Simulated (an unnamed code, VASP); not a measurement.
# AlNi3: VASP beside the unnamed code

INCAR

```
SYSTEM = AlNi3
PREC = Accurate ; ENCUT = 520
EDIFF = 1E-7 ; ISMEAR = 0
SIGMA = 0.15 ; LREAL = .FALSE.
LASPH = .TRUE. ; NELM = 60
ALGO = Normal ; ISIF = 2
LWAVE = .FALSE. ; LCHARG = .TRUE.
GGA = CA ; LELF = .TRUE.
LVHAR = .TRUE. ; NBANDS = 24
```

Contents of KPOINTS:

```
regular mesh
0
G
  14 14 14
  0 0 0
```

Contents of POSCAR:

```
AlNi3
1.0
    0.0000000000      2.7677403110      2.7677403110
    2.7677403110      0.0000000000      2.7677403110
    2.7677403110      2.7677403110      0.0000000000
Al Ni
1 3
Direct
    0.5000000000      0.5000000000      0.5000000000
    0.2500000000      0.2500000000      0.2500000000
    0.0000000000      0.0000000000      0.0000000000
    0.7500000000      0.7500000000      0.7500000000
```

Input for the unnamed code:

```yaml
crystal:
  lattice:
    - [0.0, 2.767740311, 2.767740311]
    - [2.767740311, 0.0, 2.767740311]
    - [2.767740311, 2.767740311, 0.0]
  atoms:
    - { symbol: Al, position: [0.5, 0.5, 0.5] }
    - { symbol: Ni, position: [0.25, 0.25, 0.25] }
    - { symbol: Ni, position: [0.0, 0.0, 0.0] }
    - { symbol: Ni, position: [0.75, 0.75, 0.75] }
basis:
  ecutwfc: 520.0
kpoints:
  mp_grid: { grid: [14, 14, 14] }
hamiltonian:
  xc: lda
  pseudopotentials: { kind: paw, paw: { folder: soft_1 } }
scf:
  occupations: { method: gaussian, width: 0.15 }
  lower_state_search: "off"
output:
  forces: true
  stress: true
  eigenvalues: true
```

Alike in both runs: task single point; functional LDA; k mesh 14 × 14 × 14; occupations gaussian, width 0.15 eV; no spin polarisation.

|  | VASP | unnamed code |
| --- | --- | --- |
| version | VASP 6.6.1 | unnamed code |
| potentials or method | VASP PAW LDA potentials, release 64 (Al, Ni), cutoff 520 eV | scalar-relativistic, plane waves, PAW |
| valence electrons in the cell | 33 | 57 |

```tsv
	VASP	unnamed code	unnamed code less VASP
gap on the k mesh at the Fermi level (eV)	none	none	-
pressure (GPa)	0.3	0.0	-0.23
```

LDA's correlation is that of Perdew and Zunger in VASP and of Perdew and Wang (1992) in the unnamed code. A gap of «none» marks a metal or a gap that the smearing closes. VASP's potentials hold 33 valence electrons a cell and the unnamed code's 57, so a difference there can come from the potentials and not from the codes.

How long it took:

- unnamed code: 5.9 s of wall time on 4 threads of an Arm Neoverse N1, started by `dft run input.yaml --threads 4 --pin off --max-ram 8192MiB --backend cpu --events-out ev --progress --plain --runs-dir out`.

Each time is that of a single run on a host shared with other jobs, which can slow it. A time includes anything else that the run computed. The unnamed code was a development build.
